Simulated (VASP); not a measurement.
# Ba in VASP: single point with PBE

Aim: the single point of Ba with PBE.

Everything below comes from runs of VASP 6.6.1. Logs are shortened: lines on timing, memory, paths and dates and some standing lists are left out, and cuts for length are marked.

### 1 The cell of the first run

The cell holds a sublattice, 1 atom: a = 4.179 Å, b = 4.179 Å, c = 4.179 Å, α = 90.00°, β = 90.00°, γ = 90.00°.

### 2 Single point, PBE

File INCAR:

```
SYSTEM = Ba
PREC = Accurate
ENCUT = 400
EDIFF = 1E-6
ISMEAR = 0
SIGMA = 0.1
LREAL = .False.
LASPH = .True.
NELM = 120
ALGO = Normal
ISIF = 2
LWAVE = .False.
LCHARG = .False.
GGA = PE
NBANDS = 11
GGA_COMPAT = .False.
```

File KPOINTS:

```
regular mesh
0
Gamma
  8 8 8
  0 0 0
```

File POSCAR:

```
Ba
1.0
    4.1787600400      0.0000000000      0.0000000000
    0.0000000000      4.1787600400      0.0000000000
    0.0000000000      0.0000000000      4.1787600400
Ba
1
Direct
    0.0000000000      0.0000000000      0.0000000000
```

Potentials or basis: VASP PAW PBE potentials, release 64 (Ba_sv).

Command:

```
cat potpaw_PBE.64/Ba_sv/POTCAR > POTCAR
mpirun -np 1 vasp_std > vasp.out
```

OUTCAR:

```text
SYSTEM = Ba
   PREC = Accurate
   ENCUT = 400
   EDIFF = 1E-6
   ISMEAR = 0
   LREAL = .False.
   LASPH = .True.
   NELM = 120
   ISIF = 2
   GGA = PE

 ion  position               nearest neighbor table
   1  0.000  0.000  0.000-

  LATTYP: Found a simple cubic cell.
 ALAT       =     4.1787600400

  Lattice vectors:

 A1 = (   4.1787600400,   0.0000000000,   0.0000000000)
 A2 = (   0.0000000000,   4.1787600400,   0.0000000000)
 A3 = (   0.0000000000,   0.0000000000,   4.1787600400)

Analysis of symmetry for initial positions (statically):
=====================================================================
 Subroutine PRICEL returns:
 Original cell was already a primitive cell.

 Routine SETGRP: Setting up the symmetry group for a
 simple cubic supercell.

 Subroutine GETGRP returns: Found 48 space group operations
 (whereof 48 operations were pure point group operations)
 out of a pool of 48 trial point group operations.

The static configuration has the point symmetry O_h .

Analysis of symmetry for dynamics (positions and initial velocities):
=====================================================================
 Subroutine PRICEL returns:
 Original cell was already a primitive cell.

 Routine SETGRP: Setting up the symmetry group for a
 simple cubic supercell.

 Subroutine GETGRP returns: Found 48 space group operations
 (whereof 48 operations were pure point group operations)
 out of a pool of 48 trial point group operations.

The dynamic configuration has the point symmetry O_h .

 Subroutine INISYM returns: Found 48 space group operations
 (whereof 48 operations are pure point group operations),
 and found     1 'primitive' translations

----------------------------------------------------------------------------------------

                                     Primitive cell

  volume of cell :      72.9697

  direct lattice vectors                    reciprocal lattice vectors
     4.178760040  0.000000000  0.000000000     0.239305438  0.000000000  0.000000000
     0.000000000  4.178760040  0.000000000     0.000000000  0.239305438  0.000000000
     0.000000000  0.000000000  4.178760040     0.000000000  0.000000000  0.239305438

  length of vectors
     4.178760040  4.178760040  4.178760040     0.239305438  0.239305438  0.239305438

  position of ions in fractional coordinates (direct lattice)
     0.000000000  0.000000000  0.000000000

  ion indices of the primitive-cell ions
   primitive index   ion index
                 1           1

----------------------------------------------------------------------------------------

 KPOINTS: regular mesh

Automatic generation of k-mesh.
 Grid dimensions read from file:
 generate k-points for:    8    8    8

 Generating k-lattice:

  Cartesian coordinates                     Fractional coordinates (reciprocal lattice)
     0.029913180  0.000000000  0.000000000     0.125000000  0.000000000  0.000000000
     0.000000000  0.029913180  0.000000000     0.000000000  0.125000000  0.000000000
     0.000000000  0.000000000  0.029913180     0.000000000  0.000000000  0.125000000

  Length of vectors
     0.029913180  0.029913180  0.029913180

  Shift w.r.t. Gamma in fractional coordinates (k-lattice)
     0.000000000  0.000000000  0.000000000

 Subroutine IBZKPT returns following result:
 ===========================================

 Found     35 irreducible k-points:

 Following reciprocal coordinates:
            Coordinates               Weight
  0.000000  0.000000  0.000000      1.000000
  0.125000  0.000000  0.000000      6.000000
  0.250000  0.000000  0.000000      6.000000
  0.375000  0.000000  0.000000      6.000000
  0.500000  0.000000  0.000000      3.000000
  0.125000  0.125000  0.000000     12.000000
[... 16 lines left out ...]
  0.375000  0.375000  0.125000     24.000000
  0.500000  0.375000  0.125000     24.000000
 [... further k-points ...]
   k-points           NKPTS =     35   k-points in BZ     NKDIM =     35   number of bands    NBANDS=     11
   number of dos      NEDOS =    301   number of ions     NIONS =      1
   total plane-waves  NPLWV =  21952
   dimension x,y,z NGX =    28 NGY =   28 NGZ =   28
   dimension x,y,z NGXF=    56 NGYF=   56 NGZF=   56
   ions per type =               1
   NGX,Y,Z   is equivalent  to a cutoff of  11.14, 11.14, 11.14 a.u.
   NGXF,Y,Z  is equivalent  to a cutoff of  22.28, 22.28, 22.28 a.u.
 SYSTEM =  Ba
   PREC   = accura    normal or accurate (medium, high low for compatibility)
   ISTART =      0    job   : 0-new  1-cont  2-samecut
   ICHARG =      2    charge: 1-file 2-atom 10-const
   ISPIN  =      1    spin polarized calculation?
   LNONCOLLINEAR =      F non collinear calculations
   LSORBIT =      F    spin-orbit coupling
   LASPH  =      T    aspherical Exc in radial PAW
   ENCUT  =  400.0 eV  29.40 Ry    5.42 a.u.   6.81  6.81  6.81*2*pi/ulx,y,z
   NELM   =    120;   NELMIN=  2; NELMDL= -5     # of ELM steps
   EDIFF  = 0.1E-05   stopping-criterion for ELM
   LREAL  =      F    real-space projection
   EDIFFG = 0.1E-04   stopping-criterion for IOM
   NSW    =      0    number of steps for IOM
   IBRION =     -1    ionic relax: 0-MD 1-quasi-New 2-CG
   NFREE  =      0    steps in history (QN), initial steepest desc. (CG)
   ISIF   =      2    stress and relaxation
   ISYM   =      2    0-nonsym 1-usesym 2-fastsym
   POTIM  = 0.5000    time-step for ionic-motion
   TEBEG  =    0.0;   TEEND  =   0.0 temperature during run
   PSTRESS=    0.0 pullay stress
   NELECT =      10.0000    total number of electrons
   NUPDOWN=      -1.0000    fix difference up-down
   EMIN   =  10.00;   EMAX   =-10.00  energy-range for DOS
   EFERMI =   0.00;   METHOD = LEGACY
   ISMEAR =     0;   SIGMA  =   0.10  broadening in eV -4-tet -1-fermi 0-gaus
   EFERMI_NEDOS =   21; number of points for ismear=-14 and -15
   IALGO  =     38    algorithm
   IMIX   =      4    mixing-type and parameters
     AMIX     =   0.40;   BMIX     =  1.00
     AMIX_MAG =   1.60;   BMIX_MAG =  1.00
  volume/ion in A,a.u.               =      72.97       492.42
  Fermi-wavevector in a.u.,A,eV,Ry     =   0.844036  1.594996  9.692736  0.712396
  Thomas-Fermi vector in A             =   1.958999
   LORBIT       =      0    0 simple, 1 ext, 2 COOP (PROOUT), +10 PAW based schemes
   GGA     = PE    functional components
   LHFCALC =     F    Hartree Fock is set to
   AEXX    =    0.0000 exact exchange contribution
   IVDW    =     0    specifies the selected vdW correction
   LEPSILON=     F    determine dielectric tensor
   LRPA    =     F    only Hartree local field effects (RPA)
 non-spin polarized calculation
 Gauss-broadening in eV      SIGMA  =   0.10
  energy-cutoff  :      400.00
  volume of cell :       72.97
 maximum number of plane-waves:      1357
 NGX is ok and might be reduce to    28
   NGX = 13   NGY = 13   NGZ = 13

 number of electron      10.0000000 magnetization

 number of electron       9.9999996 magnetization

 Free energy of the ion-electron system (eV)
  ---------------------------------------------------
  ext. energy  EPLUGINS =         0.00000000
  ---------------------------------------------------
  free energy    TOTEN  =        -1.56608275 eV

  energy without entropy =       -1.56143793  energy(sigma->0) =       -1.56376034

 E-fermi :   1.1012     XC(G=0):  -6.9382

 val. band max:        1.0681792446   @ k =   0.5000   0.3750   0.3750
 cond. band min:       1.2077455078   @ k =   0.5000   0.5000   0.5000
 fundamental gap:      0.1395662632
 Fermi energy:         1.1011842171

 k-point     1 :       0.0000    0.0000    0.0000
  band No.  band energies     occupation
      1     -28.2494      2.00000
      2     -13.2000      2.00000
      3     -13.2000      2.00000
      4     -13.2000      2.00000
      5      -1.3958      2.00000
      6       1.2460      0.04062
      7       1.2460      0.04062
      8       5.2329      0.00000
      9       5.2329      0.00000
     10       5.2329      0.00000
     11       7.8060      0.00000

 k-point     2 :       0.1250    0.0000    0.0000
  band No.  band energies     occupation
      1     -28.2451      2.00000
      2     -13.2667      2.00000
      3     -13.1944      2.00000
      4     -13.1944      2.00000
      5      -1.2036      2.00000
      6       1.3066      0.00367
      7       1.4151      0.00001
      8       4.8115      0.00000
      9       4.8115      0.00000
     10       5.2608      0.00000
     11       7.0149      0.00000

 k-point     3 :       0.2500    0.0000    0.0000
  band No.  band energies     occupation
      1     -28.2345      2.00000
      2     -13.4223      2.00000
      3     -13.1807      2.00000
      4     -13.1807      2.00000
      5      -0.7051      2.00000
      6       1.4642      0.00000
      7       1.7686      0.00000
      8       4.1188      0.00000
      9       4.1188      0.00000
     10       5.3300      0.00000
     11       6.1189      0.00000

 k-point     4 :       0.3750    0.0000    0.0000
  band No.  band energies     occupation
      1     -28.2240      2.00000
      2     -13.5712      2.00000
      3     -13.1669      2.00000
      4     -13.1669      2.00000
      5      -0.0793      2.00000
      6       1.6413      0.00000
      7       1.8133      0.00000
      8       3.6165      0.00000
      9       3.6165      0.00000
     10       5.4021      0.00000
     11       6.1743      0.00000
[... 239 lines left out ...]
 k-point    22 :       0.5000    0.2500    0.1250
  band No.  band energies     occupation
      1     -28.2008      2.00000
      2     -13.5939      2.00000
      3     -13.3664      2.00000
      4     -13.2047      2.00000
      5       0.9783      1.91785
      6       1.3045      0.00403
      7       2.5967      0.00000
      8       2.6850      0.00000
      9       4.1018      0.00000
     10       4.4949      0.00000
     11       6.7832      0.00000

 k-point    23 :       0.3750    0.3750    0.1250
  band No.  band energies     occupation
      1     -28.1948      2.00000
      2     -13.5190      2.00000
      3     -13.5132      2.00000
      4     -13.1966      2.00000
      5       0.6801      2.00000
      6       1.6567      0.00000
      7       2.8167      0.00000
      8       2.9634      0.00000
      9       4.1716      0.00000
     10       4.2075      0.00000
     11       6.9157      0.00000

 k-point    24 :       0.5000    0.3750    0.1250
  band No.  band energies     occupation
      1     -28.1905      2.00000
      2     -13.5734      2.00000
      3     -13.5079      2.00000
      4     -13.1907      2.00000
      5       0.6305      2.00000
      6       1.7777      0.00000
      7       2.7333      0.00000
      8       2.9410      0.00000
      9       4.2506      0.00000
     10       4.7752      0.00000
     11       6.6424      0.00000

 [... further k-points ...]
[... 5 lines left out ...]
  --------------------------------------------------------------------------------------
  -------------------------------------------------------------------------------------
  Total       -0.4096780     -0.4096780     -0.4096780     -0.0000000      0.0000000     -0.0000000
  in kB       -8.9952021     -8.9952021     -8.9952021     -0.0000000      0.0000000     -0.0000000
  external PRESSURE =      -8.9952021 kB  Pullay stress =       0.0000000 kB

 VOLUME and BASIS-vectors are now :
 -----------------------------------------------------------------------------
  energy-cutoff  :      400.00
  volume of cell :       72.97
      direct lattice vectors                 reciprocal lattice vectors
     4.178760040  0.000000000  0.000000000     0.239305438  0.000000000  0.000000000
     0.000000000  4.178760040  0.000000000     0.000000000  0.239305438  0.000000000
     0.000000000  0.000000000  4.178760040     0.000000000  0.000000000  0.239305438

 POSITION                                       TOTAL-FORCE (eV/Angst)
 -----------------------------------------------------------------------------------
      0.00000      0.00000      0.00000         0.000000      0.000000      0.000000
 -----------------------------------------------------------------------------------
    total drift:                               -0.000000      0.000000     -0.000000

  FREE ENERGIE OF THE ION-ELECTRON SYSTEM (eV)
  ---------------------------------------------------
  free  energy   TOTEN  =        -1.5660827454 eV

  energy  without entropy=       -1.5614379268  energy(sigma->0) =       -1.56376034
```

Run time: 17 s. Hardware: 1 thread of Intel Xeon 8259CL, shared host; peak memory 0.16 GiB.

Results:

```yaml
Free_energy: -1.5661 eV
Pressure: -0.9 GPa
Band_gap_on_the_k_mesh: zero (band 5 reaches 1.21 eV, above the bottom of band 6 at 1.03 eV)
```

Caveat: spin-orbit coupling is left out, which moves the levels of the heavy elements.
